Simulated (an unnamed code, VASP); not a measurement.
## Two plane-wave programs on Sn3PbS4

```
Sn Pb S
1.0
     4.16619   -5.89109    0.00000
     4.16619    5.89109    0.00000
     0.00000    0.00000    4.16556
Sn Pb S
3 1 4
Direct
  0.00000 0.00000 0.00000
  0.00000 0.50000 0.50000
  0.50000 0.00000 0.50000
  0.50000 0.50000 0.00000
  0.24726 0.75274 0.00000
  0.75274 0.24726 0.00000
  0.24441 0.24441 0.50000
  0.75559 0.75559 0.50000
```

Alike in both runs: functional PBE; k mesh 6 × 6 × 10; occupations gaussian, width 0.1 eV; no spin polarisation.

The unnamed code relaxed the structure, and its values are those at the end. VASP's run is a single point on that final structure, the one shown.

|  | VASP | unnamed code |
| --- | --- | --- |
| version | VASP 6.6.1 | unnamed code |
| potentials or method | VASP PAW PBE potentials, release 64 (Sn_d, Pb_d, S) | scalar-relativistic, plane waves, PAW |
| plane-wave cutoff (eV) | 520 | 420 |
| valence electrons in the cell | 80 | 80 |

```tsv
	VASP	unnamed code	unnamed code less VASP
gap on the k mesh at the Fermi level (eV)	0.08	0.08	+0.004
least direct gap on the mesh (eV)	0.08	0.08	+0.004
pressure (GPa)	-0.1	0.0	+0.07
```

Neither program's run includes spin-orbit coupling.

Cost of the runs:

- unnamed code: 203 s of wall time on 1 thread of an Intel Xeon Platinum 8259CL (Skylake/Cascade Lake), started by `dft run input.yaml --threads 1 --pin off --max-ram 2560MiB --backend cpu --events-out ev --progress --plain --runs-dir out`.

Each time is that of a single run on a host shared with other jobs, which can slow it. The unnamed code's time covers its whole relaxation, of 5 steps. The unnamed code was a development build.
